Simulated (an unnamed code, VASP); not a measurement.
SiO2 in VASP and in the unnamed code

```
Si O
1.0
     4.41506    0.00000    0.00000
     0.00000    4.41506    0.00000
     0.00000    0.00000    2.35720
Si O
2 4
Direct
  0.50000 0.50000 0.50000
  0.00000 0.00000 0.00000
  0.69443 0.69443 0.00000
  0.19443 0.80557 0.50000
  0.30557 0.30557 0.00000
  0.80557 0.19443 0.50000
```

Alike in both runs: task single point; functional LDA; k mesh 6 × 6 × 10; occupations gaussian, width 0.05 eV; no spin polarisation.

|  | VASP | unnamed code |
| --- | --- | --- |
| version | VASP 6.6.1 | unnamed code |
| potentials or method | VASP PAW LDA potentials, release 64 (Si, O), cutoff 520 eV | scalar-relativistic, plane waves, PAW |
| valence electrons in the cell | 32 | 32 |

|  | VASP | unnamed code | unnamed code less VASP |
| --- | --- | --- | --- |
| gap on the k mesh at the Fermi level (eV) | 5.67 | 5.70 | +0.030 |
| least direct gap on the mesh (eV) | 5.67 | 5.70 | +0.030 |
| pressure (GPa) | 17.3 | 16.0 | -1.28 |
| traceless stress, the component that is largest in VASP (GPa) | 74.52 | 73.32 | -1.206 |
| rms of the force components (eV/Å) | 0.504 | 0.557 | +0.0537 |

LDA's correlation is that of Perdew and Zunger in VASP and of Perdew and Wang (1992) in the unnamed code. Atom by atom the forces differ by 0.054 eV/Å (rms over components).

How long it took:

- unnamed code: 5.1 s of wall time on 2 threads of an Arm Neoverse N1, started by `dft run input.yaml --threads 2 --pin off --max-ram 4096MiB --backend cpu --events-out ev --progress --plain --runs-dir out`.

Each time is that of a single run on a host shared with other jobs, which can slow it. A time includes anything else that the run computed. The unnamed code was a development build.
